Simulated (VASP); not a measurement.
# CdNiSe3 (Pm-3m) in VASP: a series of runs, part 2 of 2

VASP 6.6.1.

### Step 3. Relaxation of cell and atoms, PBE

This run uses another cell than the first one, of 22.94 Å³/atom, 1.058 times its volume.

INCAR

```
SYSTEM = CdNiSe3
ALGO = Normal
EDIFF = 1E-7
EDIFFG = -0.01
ENCUT = 600
GGA = PE
IBRION = 2
ISIF = 3
ISMEAR = 0
LASPH = .True.
LCHARG = .False.
LREAL = .False.
LWAVE = .False.
NELM = 100
NSW = 100
PREC = Accurate
SIGMA = 0.1
```

KPOINTS

```
k-points
0
Gamma
  8 8 8
  0 0 0
```

POSCAR

```
CdNiSe3
1.0
    4.8584249000      0.0000000000      0.0000000000
    0.0000000000      4.8584249000      0.0000000000
    0.0000000000      0.0000000000      4.8584249000
Cd Ni Se
1 1 3
Direct
    0.5000000000      0.5000000000      0.5000000000
    0.0000000000      0.0000000000      0.0000000000
    0.5000000000      0.0000000000      0.0000000000
    0.0000000000      0.5000000000      0.0000000000
    0.0000000000      0.0000000000      0.5000000000
```

Potentials or basis: VASP PAW PBE potentials, release 64 (Cd, Ni, Se).

On the command line:

```sh
cat potpaw_PBE.64/Cd/POTCAR potpaw_PBE.64/Ni/POTCAR potpaw_PBE.64/Se/POTCAR > POTCAR
mpirun -np 1 vasp_std > vasp.out
```

OUTCAR:

```text
SYSTEM = CdNiSe3
   EDIFF = 1E-7
   EDIFFG = -0.01
   ENCUT = 600
   GGA = PE
   IBRION = 2
   ISIF = 3
   ISMEAR = 0
   LASPH = .True.
   LREAL = .False.
   NELM = 100
   NSW = 100
   PREC = Accurate

 ion  position               nearest neighbor table
   1  0.500  0.500  0.500-
   2  0.000  0.000  0.000-   3 2.43   4 2.43   5 2.43   5 2.43   4 2.43   3 2.43
   3  0.500  0.000  0.000-   2 2.43   2 2.43
   4  0.000  0.500  0.000-   2 2.43   2 2.43
   5  0.000  0.000  0.500-   2 2.43   2 2.43

  LATTYP: Found a simple cubic cell.
 ALAT       =     4.8584249000

  Lattice vectors:

 A1 = (   4.8584249000,   0.0000000000,   0.0000000000)
 A2 = (   0.0000000000,   4.8584249000,   0.0000000000)
 A3 = (   0.0000000000,   0.0000000000,   4.8584249000)

Analysis of symmetry for initial positions (statically):
=====================================================================
 Subroutine PRICEL returns:
 Original cell was already a primitive cell.

 Routine SETGRP: Setting up the symmetry group for a
 simple cubic supercell.

 Subroutine GETGRP returns: Found 48 space group operations
 (whereof 48 operations were pure point group operations)
 out of a pool of 48 trial point group operations.

The static configuration has the point symmetry O_h .

Analysis of symmetry for dynamics (positions and initial velocities):
=====================================================================
 Subroutine PRICEL returns:
 Original cell was already a primitive cell.

 Routine SETGRP: Setting up the symmetry group for a
 simple cubic supercell.

 Subroutine GETGRP returns: Found 48 space group operations
 (whereof 48 operations were pure point group operations)
 out of a pool of 48 trial point group operations.

The dynamic configuration has the point symmetry O_h .

 Subroutine INISYM returns: Found 48 space group operations
 (whereof 48 operations are pure point group operations),
 and found     1 'primitive' translations

----------------------------------------------------------------------------------------

                                     Primitive cell

  volume of cell :     114.6797

  direct lattice vectors                    reciprocal lattice vectors
     4.858424900  0.000000000  0.000000000     0.205828025  0.000000000  0.000000000
     0.000000000  4.858424900  0.000000000     0.000000000  0.205828025  0.000000000
     0.000000000  0.000000000  4.858424900     0.000000000  0.000000000  0.205828025

  length of vectors
     4.858424900  4.858424900  4.858424900     0.205828025  0.205828025  0.205828025

  position of ions in fractional coordinates (direct lattice)
     0.500000000  0.500000000  0.500000000
     0.000000000  0.000000000  0.000000000
     0.500000000  0.000000000  0.000000000
     0.000000000  0.500000000  0.000000000
     0.000000000  0.000000000  0.500000000

  ion indices of the primitive-cell ions
   primitive index   ion index
                 1           1
                 2           2
                 3           3
                 4           4
                 5           5

----------------------------------------------------------------------------------------

 KPOINTS: k-points

Automatic generation of k-mesh.
 Grid dimensions read from file:
 generate k-points for:    8    8    8

 Generating k-lattice:

  Cartesian coordinates                     Fractional coordinates (reciprocal lattice)
     0.025728503  0.000000000  0.000000000     0.125000000  0.000000000  0.000000000
     0.000000000  0.025728503  0.000000000     0.000000000  0.125000000  0.000000000
     0.000000000  0.000000000  0.025728503     0.000000000  0.000000000  0.125000000

  Length of vectors
     0.025728503  0.025728503  0.025728503

  Shift w.r.t. Gamma in fractional coordinates (k-lattice)
     0.000000000  0.000000000  0.000000000

 Subroutine IBZKPT returns following result:
 ===========================================

 Found     35 irreducible k-points:

 Following reciprocal coordinates:
            Coordinates               Weight
  0.000000  0.000000  0.000000      1.000000
  0.125000  0.000000  0.000000      6.000000
  0.250000  0.000000  0.000000      6.000000
  0.375000  0.000000  0.000000      6.000000
  0.500000  0.000000  0.000000      3.000000
  0.125000  0.125000  0.000000     12.000000
[... 16 lines left out ...]
  0.375000  0.375000  0.125000     24.000000
  0.500000  0.375000  0.125000     24.000000
 [... further k-points ...]
   k-points           NKPTS =     35   k-points in BZ     NKDIM =     35   number of bands    NBANDS=     24
   number of dos      NEDOS =    301   number of ions     NIONS =      5
   total plane-waves  NPLWV =  64000
   dimension x,y,z NGX =    40 NGY =   40 NGZ =   40
   dimension x,y,z NGXF=    80 NGYF=   80 NGZF=   80
   ions per type =               1   1   3
   NGX,Y,Z   is equivalent  to a cutoff of  13.69, 13.69, 13.69 a.u.
   NGXF,Y,Z  is equivalent  to a cutoff of  27.37, 27.37, 27.37 a.u.
 SYSTEM =  CdNiSe3
   PREC   = accura    normal or accurate (medium, high low for compatibility)
   ISTART =      0    job   : 0-new  1-cont  2-samecut
   ICHARG =      2    charge: 1-file 2-atom 10-const
   ISPIN  =      1    spin polarized calculation?
   LNONCOLLINEAR =      F non collinear calculations
   LSORBIT =      F    spin-orbit coupling
   LASPH  =      T    aspherical Exc in radial PAW
   ENCUT  =  600.0 eV  44.10 Ry    6.64 a.u.   9.70  9.70  9.70*2*pi/ulx,y,z
   NELM   =    100;   NELMIN=  2; NELMDL= -5     # of ELM steps
   EDIFF  = 0.1E-06   stopping-criterion for ELM
   LREAL  =      F    real-space projection
   EDIFFG = -.1E-01   stopping-criterion for IOM
   NSW    =    100    number of steps for IOM
   IBRION =      2    ionic relax: 0-MD 1-quasi-New 2-CG
   NFREE  =      1    steps in history (QN), initial steepest desc. (CG)
   ISIF   =      3    stress and relaxation
   ISYM   =      2    0-nonsym 1-usesym 2-fastsym
   POTIM  = 0.5000    time-step for ionic-motion
   TEBEG  =    0.0;   TEEND  =   0.0 temperature during run
   PSTRESS=    0.0 pullay stress
   NELECT =      40.0000    total number of electrons
   NUPDOWN=      -1.0000    fix difference up-down
   EMIN   =  10.00;   EMAX   =-10.00  energy-range for DOS
   EFERMI =   0.00;   METHOD = LEGACY
   ISMEAR =     0;   SIGMA  =   0.10  broadening in eV -4-tet -1-fermi 0-gaus
   EFERMI_NEDOS =   21; number of points for ismear=-14 and -15
   IALGO  =     38    algorithm
   IMIX   =      4    mixing-type and parameters
     AMIX     =   0.40;   BMIX     =  1.00
     AMIX_MAG =   1.60;   BMIX_MAG =  1.00
  volume/ion in A,a.u.               =      22.94       154.78
  Fermi-wavevector in a.u.,A,eV,Ry     =   1.152390  2.177701 18.068562  1.328002
  Thomas-Fermi vector in A             =   2.289041
   LORBIT       =      0    0 simple, 1 ext, 2 COOP (PROOUT), +10 PAW based schemes
   GGA     = PE    functional components
   LHFCALC =     F    Hartree Fock is set to
   AEXX    =    0.0000 exact exchange contribution
   IVDW    =     0    specifies the selected vdW correction
   LEPSILON=     F    determine dielectric tensor
   LRPA    =     F    only Hartree local field effects (RPA)
 conjugate gradient relaxation of ions
 non-spin polarized calculation
 Gauss-broadening in eV      SIGMA  =   0.10
  energy-cutoff  :      600.00
  volume of cell :      114.68
 maximum number of plane-waves:      3887
 NGX is ok and might be reduce to    40
   NGX = 19   NGY = 19   NGZ = 19

--------------------------------------- Ionic step        1  -------------------------------------------

 number of electron      40.0000000 magnetization

 Free energy of the ion-electron system (eV)
  ---------------------------------------------------
  ext. energy  EPLUGINS =         0.00000000
  ---------------------------------------------------
  free energy    TOTEN  =       -15.69233380 eV

  energy without entropy =      -15.67025077  energy(sigma->0) =      -15.68129229

 E-fermi :   3.0894     XC(G=0):  -9.8670

 val. band max:        3.0817125694   @ k =   0.3750   0.3750   0.1250
 cond. band min:       3.1164891365   @ k =   0.5000   0.2500   0.0000
 fundamental gap:      0.0347765671
 Fermi energy:         3.0894225969

 k-point     1 :       0.0000    0.0000    0.0000
  band No.  band energies     occupation
      1     -10.8080      2.00000
      2      -8.8108      2.00000
      3      -8.8108      2.00000
      4      -5.0149      2.00000
      5      -5.0149      2.00000
      6      -5.0149      2.00000
[... 714 lines left out ...]
  energy  without entropy=      -15.7353019509  energy(sigma->0) =      -15.74476941

--------------------------------------- Ionic step        3  -------------------------------------------

 number of electron      40.0000007 magnetization

 Free energy of the ion-electron system (eV)
  ---------------------------------------------------
  ext. energy  EPLUGINS =         0.00000000
  ---------------------------------------------------
  free energy    TOTEN  =       -15.75695420 eV

  energy without entropy =      -15.73755240  energy(sigma->0) =      -15.74725330

 E-fermi :   3.6185     XC(G=0): -10.1274

 val. band max:        3.6162011738   @ k =   0.3750   0.3750   0.1250
 cond. band min:       3.6455549966   @ k =   0.5000   0.2500   0.0000
 fundamental gap:      0.0293538229
 Fermi energy:         3.6184826330

 k-point     1 :       0.0000    0.0000    0.0000
  band No.  band energies     occupation
      1     -10.6301      2.00000
      2      -8.3972      2.00000
      3      -8.3972      2.00000
      4      -4.5186      2.00000
      5      -4.5186      2.00000
      6      -4.5186      2.00000
[... 671 lines left out ...]
  FREE ENERGIE OF THE ION-ELECTRON SYSTEM (eV)
  ---------------------------------------------------
  free  energy   TOTEN  =       -15.7569542023 eV

  energy  without entropy=      -15.7375524011  energy(sigma->0) =      -15.74725330

 reached required accuracy - stopping structural energy minimisation
```

CONTCAR:

```text
CdNiSe3
   1.00000000000000
     4.7693640195927660    0.0000000000000000    0.0000000000000000
    -0.0000000000000000    4.7693640195927660    0.0000000000000000
    -0.0000000000000000    0.0000000000000000    4.7693640195927660
  Cd              Ni              Se
     1     1     3
Direct
     0.5000000000000000    0.5000000000000000    0.5000000000000000
     0.0000000000000000    0.0000000000000000    0.0000000000000000
     0.5000000000000000    0.0000000000000000    0.0000000000000000
     0.0000000000000000    0.5000000000000000    0.0000000000000000
     0.0000000000000000    0.0000000000000000    0.5000000000000000

  0.00000000E+00  0.00000000E+00  0.00000000E+00
  0.00000000E+00  0.00000000E+00  0.00000000E+00
  0.00000000E+00  0.00000000E+00  0.00000000E+00
  0.00000000E+00  0.00000000E+00  0.00000000E+00
  0.00000000E+00  0.00000000E+00  0.00000000E+00
```

Wall time 5 min (1 thread of Intel Xeon Platinum 8259CL at 2.50GHz (Skylake/Cascade Lake), shared host); peak memory 0.34 GiB.

What came out:

| Item | Value |
| --- | --- |
| Free energy | -15.7570 eV |
| Relaxed volume | 21.70 Å³/atom |
| Relaxed cell | a = 4.769 Å, b = 4.769 Å, c = 4.769 Å, α = 90.00°, β = 90.00°, γ = 90.00° |
| Space group after relaxing (to 0.05 Å) | Pm-3m (No. 221) |
| Energy gained by relaxing | 12.9 meV/atom |
| Ionic steps | 3 |
| Pressure after relaxing | 0.0 GPa |
| Band gap on the k mesh | zero (band 20 reaches 4.48 eV, above the bottom of band 21 at 3.28 eV) |

The path:
| step | energy change (eV) | largest force (eV/Å) | pressure (GPa) | volume (Å³) |
| --- | --- | --- | --- | --- |
| 1 | 0.0000 | 0.0000 | -3.17 | 114.68 |
| 2 | -0.0619 | 0.0000 | 0.74 | 107.31 |
| 3 | -0.0646 | 0.0000 | 0.01 | 108.49 |

Final structure:
```xyz
5
Lattice="4.7694 0.0000 0.0000 0.0000 4.7694 0.0000 0.0000 0.0000 4.7694" Properties=species:S:1:pos:R:3 pbc="T T T"
Cd    2.3847    2.3847    2.3847
Ni    0.0000    0.0000    0.0000
Se    2.3847    0.0000    0.0000
Se    0.0000    2.3847    0.0000
Se    0.0000    0.0000    2.3847
```

Levels at points of the mesh, in eV from the Fermi level:
| k point | band 18 | band 19 | band 20 | band 21 | band 22 | band 23 |
| --- | --- | --- | --- | --- | --- | --- |
| (0.00, 0.00, 0.00) | -0.89 | -0.89 | -0.89 | -0.19 | -0.19 | -0.19 |
| (0.50, 0.00, 0.00) | -0.60 | -0.60 | -0.36 | -0.21 | -0.21 | 1.67 |
| (0.50, 0.50, 0.00) | -1.08 | -0.36 | -0.36 | 0.87 | 1.31 | 2.77 |
| (0.50, 0.50, 0.50) | -1.12 | 0.86 | 0.86 | 0.86 | 2.83 | 2.83 |

Caveat: the run has no spin polarisation.

### Step 4. Single point, PBE, collinear spin, ferromagnetic start

This run uses another cell than the first one, of 22.94 Å³/atom, 1.058 times its volume.

INCAR

```
PREC = Accurate
ENCUT = 520
EDIFF = 1E-6
ISMEAR = 0
SIGMA = 0.1
LREAL = F
LASPH = T
NELM = 150
ALGO = Normal
ISIF = 2
LWAVE = F
LCHARG = F
ISPIN = 2
MAGMOM = 0 2 0 0 0
LORBIT = 11
LMAXMIX = 4
GGA = PE
NBANDS = 32
```

KPOINTS

```
Automatic mesh
0
Gamma
  4 4 4
```

POSCAR is that of step 3.

Potentials or basis: VASP PAW PBE potentials, release 64 (Cd, Ni, Se).

On the command line:

```sh
cat potpaw_PBE.64/Cd/POTCAR potpaw_PBE.64/Ni/POTCAR potpaw_PBE.64/Se/POTCAR > POTCAR
mpirun -np 1 vasp_std > vasp.out
```

OUTCAR:

```text
PREC = Accurate
   ENCUT = 520
   EDIFF = 1E-6
   ISMEAR = 0
   LREAL = F
   LASPH = T
   NELM = 150
   ISIF = 2
   ISPIN = 2
   LORBIT = 11
   GGA = PE

 ion  position               nearest neighbor table
   1  0.500  0.500  0.500-
   2  0.000  0.000  0.000-   3 2.43   4 2.43   5 2.43   5 2.43   4 2.43   3 2.43
   3  0.500  0.000  0.000-   2 2.43   2 2.43
   4  0.000  0.500  0.000-   2 2.43   2 2.43
   5  0.000  0.000  0.500-   2 2.43   2 2.43

  LATTYP: Found a simple cubic cell.
 ALAT       =     4.8584249000

  Lattice vectors:

 A1 = (   4.8584249000,   0.0000000000,   0.0000000000)
 A2 = (   0.0000000000,   4.8584249000,   0.0000000000)
 A3 = (   0.0000000000,   0.0000000000,   4.8584249000)
[... 912 lines left out ...]

 POSITION                                       TOTAL-FORCE (eV/Angst)
 -----------------------------------------------------------------------------------
      2.42921      2.42921      2.42921         0.000000      0.000000      0.000000
      0.00000      0.00000      0.00000         0.000000      0.000000      0.000000
      2.42921      0.00000      0.00000         0.000000      0.000000      0.000000
      0.00000      2.42921      0.00000         0.000000      0.000000      0.000000
      0.00000      0.00000      2.42921         0.000000      0.000000      0.000000
 -----------------------------------------------------------------------------------
    total drift:                                0.000000      0.000000      0.000000

  FREE ENERGIE OF THE ION-ELECTRON SYSTEM (eV)
  ---------------------------------------------------
  free  energy   TOTEN  =       -15.7261334566 eV

  energy  without entropy=      -15.6995334661  energy(sigma->0) =      -15.71283346

 total charge

# of ion       s       p       d       tot
------------------------------------------
    1        0.440   0.105   9.562  10.107
    2        0.397   0.425   8.417   9.239
    3        1.499   2.183   0.034   3.716
    4        1.499   2.183   0.034   3.716
    5        1.499   2.183   0.034   3.716
--------------------------------------------------
tot          5.333   7.079  18.082  30.494

 magnetization (x)

# of ion       s       p       d       tot
------------------------------------------
    1       -0.000  -0.000   0.000  -0.000
    2        0.000  -0.000   0.000   0.000
    3       -0.000  -0.000  -0.000  -0.000
    4       -0.000  -0.000  -0.000  -0.000
    5       -0.000  -0.000  -0.000  -0.000
--------------------------------------------------
tot         -0.000  -0.000   0.000  -0.000
```

stdout:

```text
POSCAR found type information on POSCAR CdNiSe
 POSCAR found :  3 types and       5 ions
 scaLAPACK will be used
 LDA part: xc-table for (Slater+PW92), standard interpolation
 POSCAR, INCAR and KPOINTS ok, starting setup
 FFT: planning ... GRIDC
 FFT: planning ... GRID_SOFT
 FFT: planning ... GRID
 WAVECAR not read
 entering main loop
```

Run time: 83 s. Hardware: 1 thread of Intel Xeon Platinum 8259CL at 2.50GHz (Skylake/Cascade Lake), shared host; peak memory 0.26 GiB.

What came out:

- Free energy: -15.7261 eV
- Pressure: -3.1 GPa
- Band gap on the k mesh: zero (filled and empty bands overlap)
- Net moment: 0.00 μB per cell
- Valence electrons inside the program's atomic spheres: Cd 10.11; Ni 9.24; Se 3.72

Caveat: the starting moments collapsed, and a magnetic state may lie lower. With open d or f shells a metallic result of PBE can be an artefact of self-interaction; +U or a hybrid may open a gap.
